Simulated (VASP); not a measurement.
Input of a VASP 6.6.1 run:

The input INCAR:

```
ALGO = Normal
EDIFF = 1E-6
ENCUT = 500
GGA = CA
GGA_COMPAT = False
ISIF = 2
ISMEAR = -1
LASPH = True
LCHARG = False
LREAL = False
LWAVE = False
NBANDS = 10
NELM = 120
PREC = Accurate
SIGMA = 0.1
```

Contents of KPOINTS:

```
k-points
0
Gamma
  12 12 12
```

Contents of POSCAR:

```
Br
1.0
    2.9855851172      0.0000000000      0.0000000000
    0.0000000000      2.9855851172      0.0000000000
    0.0000000000      0.0000000000      2.9855851172
Br
1
Direct
    0.0000000000      0.0000000000      0.0000000000
```

Potentials or basis: VASP PAW LDA potentials, release 64 (Br).

Launch:

```bash
$ cat potpaw_LDA.64/Br/POTCAR > POTCAR
$ mpirun -np 1 vasp_std > vasp.out
```

Question: Predict the band gap on the k mesh.

Answer: Zero (an odd number of electrons rules out a gap without spin polarisation).

Question: Estimate the pressure.

Answer: 0.1 GPa.

Caveat: an odd number of electrons without spin polarisation forces a metal; a magnetic or distorted state may lie lower.

Time and hardware: the LDA single point behind this took 14 s on one MPI rank of Intel Xeon 8481C. The host was shared with other jobs.
